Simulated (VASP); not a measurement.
# Sb in VASP: single point with PBE+D3(BJ)

Aim: the single point of Sb with PBE+D3(BJ).

Program: VASP 6.6.1. These are calculated values, not measurements. Logs are shortened: lines on timing, memory, paths and dates and some standing lists are left out, and cuts for length are marked.

### 1 The cell of the first run

The cell holds a sheet with vacuum, 2 atoms: a = 4.068 Å, b = 4.068 Å, c = 27.100 Å, α = 90.00°, β = 90.00°, γ = 120.00°.

### 2 Single point, PBE+D3(BJ)

INCAR reads:

```
SYSTEM = Sb
PREC = Accurate ; ENCUT = 400
EDIFF = 1E-6 ; ISMEAR = 0
SIGMA = 0.03 ; LREAL = .FALSE.
LASPH = .TRUE. ; NELM = 120
ALGO = Normal ; ISIF = 2
LWAVE = .FALSE. ; LCHARG = .FALSE.
LDIPOL = .TRUE. ; IDIPOL = 3
DIPOL = 0.5 0.5 0.289 ; GGA = PE
IVDW = 12 ; NBANDS = 22
GGA_COMPAT = .FALSE. ; NELMDL = -8
```

KPOINTS reads:

```
Automatic mesh
0
G
  12 12 1
  0 0 0
```

POSCAR reads:

```
Sb
1.0
    4.0684997047      0.0000000000      0.0000000000
   -2.0342498523      3.5234240995      0.0000000000
    0.0000000000      0.0000000000     27.1000000030
Sb
2
Direct
    0.3333333333      0.6666666667      0.2583030158
    0.6666666667      0.3333333333      0.3191877591
```

Potentials or basis: VASP PAW PBE potentials, release 64 (Sb_d_GW).

Run with:

```console
$ cat potpaw_PBE.64/Sb_d_GW/POTCAR > POTCAR
$ mpirun -np 1 vasp_std > vasp.out
```

OUTCAR:

```text
SYSTEM = Sb
   PREC = Accurate
   ENCUT = 400
   EDIFF = 1E-6
   ISMEAR = 0
   LREAL = .FALSE.
   LASPH = .TRUE.
   NELM = 120
   ISIF = 2
   GGA = PE
   IVDW = 12
   NELMDL = -8
 IVDW          = 12

 ion  position               nearest neighbor table
   1  0.333  0.667  0.258-   2 2.87   2 2.87   2 2.87
   2  0.667  0.333  0.319-   1 2.87   1 2.87   1 2.87

  LATTYP: Found a hexagonal cell.
 ALAT       =     4.0684997047
 C/A-ratio  =     6.6609320315

  Lattice vectors:

 A1 = (   4.0684997047,   0.0000000000,   0.0000000000)
 A2 = (  -2.0342498523,   3.5234240995,   0.0000000000)
 A3 = (   0.0000000000,   0.0000000000,  27.1000000030)

Analysis of symmetry for initial positions (statically):
=====================================================================
 Subroutine PRICEL returns:
 Original cell was already a primitive cell.

 Routine SETGRP: Setting up the symmetry group for a
 hexagonal supercell.

 Subroutine GETGRP returns: Found 12 space group operations
 (whereof  6 operations were pure point group operations)
 out of a pool of 24 trial point group operations.

The static configuration has the point symmetry C_3v.
 The point group associated with its full space group is D_3d.

Analysis of symmetry for dynamics (positions and initial velocities):
=====================================================================
 Subroutine PRICEL returns:
 Original cell was already a primitive cell.

 Routine SETGRP: Setting up the symmetry group for a
 hexagonal supercell.

 Subroutine GETGRP returns: Found 12 space group operations
 (whereof  6 operations were pure point group operations)
 out of a pool of 24 trial point group operations.

The dynamic configuration has the point symmetry C_3v.
 The point group associated with its full space group is D_3d.

 Subroutine INISYM returns: Found 12 space group operations
 (whereof  6 operations are pure point group operations),
 and found     1 'primitive' translations

----------------------------------------------------------------------------------------

                                     Primitive cell

  volume of cell :     388.4799

  direct lattice vectors                    reciprocal lattice vectors
     4.068499705  0.000000000  0.000000000     0.245790850  0.141907413  0.000000000
    -2.034249852  3.523424100  0.000000000     0.000000000  0.283814827  0.000000000
     0.000000000  0.000000000 27.100000003     0.000000000  0.000000000  0.036900369

  length of vectors
     4.068499705  4.068499705 27.100000003     0.283814827  0.283814827  0.036900369

  position of ions in fractional coordinates (direct lattice)
     0.333333333  0.666666667  0.258303016
     0.666666667  0.333333333  0.319187759

  ion indices of the primitive-cell ions
   primitive index   ion index
                 1           1
                 2           2

----------------------------------------------------------------------------------------

 KPOINTS: Automatic mesh

Automatic generation of k-mesh.
 Grid dimensions read from file:
 generate k-points for:   12   12    1

 Generating k-lattice:

  Cartesian coordinates                     Fractional coordinates (reciprocal lattice)
     0.020482571  0.011825618  0.000000000     0.083333333  0.000000000  0.000000000
     0.000000000  0.023651236  0.000000000     0.000000000  0.083333333  0.000000000
     0.000000000  0.000000000  0.036900369     0.000000000  0.000000000  1.000000000

  Length of vectors
     0.023651236  0.023651236  0.036900369

  Shift w.r.t. Gamma in fractional coordinates (k-lattice)
     0.000000000  0.000000000  0.000000000

 Subroutine IBZKPT returns following result:
 ===========================================

 Found     19 irreducible k-points:

 Following reciprocal coordinates:
            Coordinates               Weight
  0.000000  0.000000  0.000000      1.000000
  0.083333  0.000000  0.000000      6.000000
  0.166667 -0.000000  0.000000      6.000000
  0.250000  0.000000  0.000000      6.000000
  0.333333  0.000000  0.000000      6.000000
  0.416667  0.000000  0.000000      6.000000
[... 11 lines left out ...]
  0.333333  0.250000  0.000000     12.000000
  0.333333  0.333333  0.000000      2.000000
   k-points           NKPTS =     19   k-points in BZ     NKDIM =     19   number of bands    NBANDS=     22
   number of dos      NEDOS =    301   number of ions     NIONS =      2
   total plane-waves  NPLWV = 141120
   dimension x,y,z NGX =    28 NGY =   28 NGZ =  180
   dimension x,y,z NGXF=    56 NGYF=   56 NGZF=  360
   ions per type =               2
   NGX,Y,Z   is equivalent  to a cutoff of  11.44, 11.44, 11.04 a.u.
   NGXF,Y,Z  is equivalent  to a cutoff of  22.88, 22.88, 22.08 a.u.
 SYSTEM =  Sb
   PREC   = accura    normal or accurate (medium, high low for compatibility)
   ISTART =      0    job   : 0-new  1-cont  2-samecut
   ICHARG =      2    charge: 1-file 2-atom 10-const
   ISPIN  =      1    spin polarized calculation?
   LNONCOLLINEAR =      F non collinear calculations
   LSORBIT =      F    spin-orbit coupling
   LASPH  =      T    aspherical Exc in radial PAW
   ENCUT  =  400.0 eV  29.40 Ry    5.42 a.u.   6.63  6.63 44.19*2*pi/ulx,y,z
   NELM   =    120;   NELMIN=  2; NELMDL= -8     # of ELM steps
   EDIFF  = 0.1E-05   stopping-criterion for ELM
   LREAL  =      F    real-space projection
   EDIFFG = 0.1E-04   stopping-criterion for IOM
   NSW    =      0    number of steps for IOM
   IBRION =     -1    ionic relax: 0-MD 1-quasi-New 2-CG
   NFREE  =      0    steps in history (QN), initial steepest desc. (CG)
   ISIF   =      2    stress and relaxation
   ISYM   =      2    0-nonsym 1-usesym 2-fastsym
   POTIM  = 0.5000    time-step for ionic-motion
   TEBEG  =    0.0;   TEEND  =   0.0 temperature during run
   PSTRESS=    0.0 pullay stress
   NELECT =      30.0000    total number of electrons
   NUPDOWN=      -1.0000    fix difference up-down
   EMIN   =  10.00;   EMAX   =-10.00  energy-range for DOS
   EFERMI =   0.00;   METHOD = LEGACY
   ISMEAR =     0;   SIGMA  =   0.03  broadening in eV -4-tet -1-fermi 0-gaus
   EFERMI_NEDOS =   21; number of points for ismear=-14 and -15
   IALGO  =     38    algorithm
   IMIX   =      4    mixing-type and parameters
     AMIX     =   0.40;   BMIX     =  1.00
     AMIX_MAG =   1.60;   BMIX_MAG =  1.00
  volume/ion in A,a.u.               =     194.24      1310.80
  Fermi-wavevector in a.u.,A,eV,Ry     =   0.697149  1.317421  6.612663  0.486017
  Thomas-Fermi vector in A             =   1.780397
   LORBIT       =      0    0 simple, 1 ext, 2 COOP (PROOUT), +10 PAW based schemes
   GGA     = PE    functional components
   LHFCALC =     F    Hartree Fock is set to
   AEXX    =    0.0000 exact exchange contribution
   IVDW    =    12    specifies the selected vdW correction
   LEPSILON=     F    determine dielectric tensor
   LRPA    =     F    only Hartree local field effects (RPA)
 non-spin polarized calculation
 Gauss-broadening in eV      SIGMA  =   0.03
  energy-cutoff  :      400.00
  volume of cell :      388.48
 maximum number of plane-waves:      7125
 NGX is ok and might be reduce to    28

 dipolmoment           0.000000      0.000000     -0.000001 electrons x Angstroem

 number of electron      29.9999964 magnetization

 dipolmoment           0.000000      0.000000      0.000000 electrons x Angstroem

 Free energy of the ion-electron system (eV)
  ---------------------------------------------------
  ext. energy  EPLUGINS =         0.00000000
  ---------------------------------------------------
  free energy    TOTEN  =        -8.14666253 eV

  energy without entropy =       -8.14666253  energy(sigma->0) =       -8.14666253

 E-fermi :  -3.0088     XC(G=0):  -2.0738

 val. band max:       -3.2294488241   @ k =   0.0000   0.0000   0.0000
 cond. band min:      -2.0469546110   @ k =   0.3333   0.0000   0.0000
 fundamental gap:      1.1824942130
 Fermi energy:        -3.0088125721

 k-point     1 :       0.0000    0.0000    0.0000
  band No.  band energies     occupation
      1     -31.8990      2.00000
      2     -31.8990      2.00000
      3     -31.8231      2.00000
      4     -31.8231      2.00000
      5     -31.7787      2.00000
      6     -31.7113      2.00000
[... 14 lines left out ...]
     21       1.6274      0.00000
     22       1.9149      0.00000

 k-point     2 :       0.0833    0.0000    0.0000
  band No.  band energies     occupation
      1     -31.8984      2.00000
      2     -31.8953      2.00000
      3     -31.8226      2.00000
      4     -31.8207      2.00000
      5     -31.7776      2.00000
      6     -31.7129      2.00000
[... 14 lines left out ...]
     21       1.7113      0.00000
     22       2.0017      0.00000

 k-point     3 :       0.1667   -0.0000    0.0000
  band No.  band energies     occupation
      1     -31.8970      2.00000
      2     -31.8845      2.00000
      3     -31.8214      2.00000
      4     -31.8140      2.00000
      5     -31.7741      2.00000
      6     -31.7176      2.00000
[... 14 lines left out ...]
     21       1.9550      0.00000
     22       2.2488      0.00000
[... 351 lines left out ...]
 k-point    18 :       0.3333    0.2500    0.0000
  band No.  band energies     occupation
      1     -31.8906      2.00000
      2     -31.8093      2.00000
      3     -31.7940      2.00000
      4     -31.7759      2.00000
      5     -31.7703      2.00000
      6     -31.7421      2.00000
[... 14 lines left out ...]
     21       3.7875      0.00000
     22       4.2791      0.00000

 k-point    19 :       0.3333    0.3333    0.0000
  band No.  band energies     occupation
      1     -31.8904      2.00000
      2     -31.7924      2.00000
      3     -31.7924      2.00000
      4     -31.7922      2.00000
      5     -31.7561      2.00000
      6     -31.7561      2.00000
[... 14 lines left out ...]
     21       4.1223      0.00000
     22       4.6651      0.00000

------------------------ aborting loop because EDIFF is reached ----------------------------------------

 vacuum level on the upper side and lower side of the slab       (xc-potential included)        -0.009        -0.009

 Edisp (eV)   -0.47323

 E8    (eV) :    -0.2355

  FORCE on cell =-STRESS in cart. coord.  units (eV):
  Direction    XX          YY          ZZ          XY          YZ          ZX
  --------------------------------------------------------------------------------------
  -------------------------------------------------------------------------------------
  Total      -0.12773    -0.12773    -0.11349    -0.00000     0.00000    -0.00000
  in kB      -0.52680    -0.52680    -0.46806    -0.00000     0.00000    -0.00000
  external pressure =       -0.51 kB  Pullay stress =        0.00 kB

 VOLUME and BASIS-vectors are now :
 -----------------------------------------------------------------------------
  energy-cutoff  :      400.00
  volume of cell :      388.48
      direct lattice vectors                 reciprocal lattice vectors
     4.068499705  0.000000000  0.000000000     0.245790850  0.141907413  0.000000000
    -2.034249852  3.523424100  0.000000000     0.000000000  0.283814827  0.000000000
     0.000000000  0.000000000 27.100000003     0.000000000  0.000000000  0.036900369

 POSITION                                       TOTAL-FORCE (eV/Angst)
 -----------------------------------------------------------------------------------
     -0.00000      2.34895      7.00001        -0.000000      0.000000     -0.003182
      2.03425      1.17447      8.64999         0.000000     -0.000000      0.003182
 -----------------------------------------------------------------------------------
    total drift:                               -0.000000     -0.000000      0.000146

  FREE ENERGIE OF THE ION-ELECTRON SYSTEM (eV)
  ---------------------------------------------------
  free  energy   TOTEN  =        -8.6198946626 eV

  energy  without entropy=       -8.6198946626  energy(sigma->0) =       -8.61989466

 vacuum level on the upper side and lower side of the slab         1.462         1.462
```

It took 1.8 min on 1 thread of Intel Xeon 6975P-C (Granite Rapids), shared host; peak memory 0.42 GiB.

Results:

```yaml
Free_energy: -8.6199 eV
Largest_force: 0.003 eV/Å
Band_gap_on_the_k_mesh: 1.18 eV (least direct gap 1.66 eV)
Dispersion_energy_per_atom: -0.237 eV
```

Forces on the atoms (eV/Å):
```
Sb   0.000  0.000 -0.003
Sb   0.000  0.000  0.003
```

Caveat: spin-orbit coupling is left out, which moves the levels of the heavy elements.
